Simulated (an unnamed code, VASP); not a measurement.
## Two plane-wave programs on Li2F

```xyz
6
Lattice="-1.7181 1.7181 5.9737 1.7181 -1.7181 5.9737 1.7181 1.7181 -5.9737" Properties=species:S:1:pos:R:3 pbc="T T T"
Li    0.0000    0.0000    4.9761
Li    1.7181    0.0000    1.9892
Li    1.7181    0.0000    3.9844
Li    0.0000    0.0000    6.9713
F     0.0000    0.0000    0.0000
F     0.0000    1.7181    2.9868
```

Alike in both runs: task relaxation of cell and atoms; functional PBE; k mesh 8 × 8 × 8; occupations gaussian, width 0.1 eV; no spin polarisation.

|  | VASP | unnamed code |
| --- | --- | --- |
| version | VASP 6.6.1 | unnamed code |
| potentials or method | VASP PAW PBE potentials, release 64 (Li_sv, F), cutoff 600 eV | scalar-relativistic, plane waves, PAW |
| valence electrons in the cell | 26 | 26 |

VASP gave:

```
gap on the k mesh at the Fermi level, each at its own relaxed structure (eV)  : none
relaxed volume (Å³/atom)                                                      : 9.60
relaxed length of the cell vector where the two differ most in proportion (Å) : 8.817
```

Question: Estimate the unnamed code's values.

Answer: gap on the k mesh at the Fermi level, each at its own relaxed structure (eV): none; relaxed volume (Å³/atom): 11.74; relaxed length of the cell vector where the two differ most in proportion (Å): 10.485.

A gap of «none» marks a metal or a gap that the smearing closes. One of these differences is far larger than is usual between the two programs; its cause wasn't traced.

Noted on VASP's run: the cutoff is under 1.25 times that of the potentials, so the pressure is a little rough; the volume moved by over 15 %.

How long it took:

- unnamed code: 126 s of wall time on 1 thread of an Arm Neoverse V1, started by `dft run input.yaml --threads 1 --pin off --max-ram 2560MiB --backend cpu --events-out ev --progress --plain --runs-dir out`.

Each time is that of a single run on a host shared with other jobs, which can slow it. The unnamed code's time covers its whole relaxation, of 27 steps. The unnamed code was a development build.
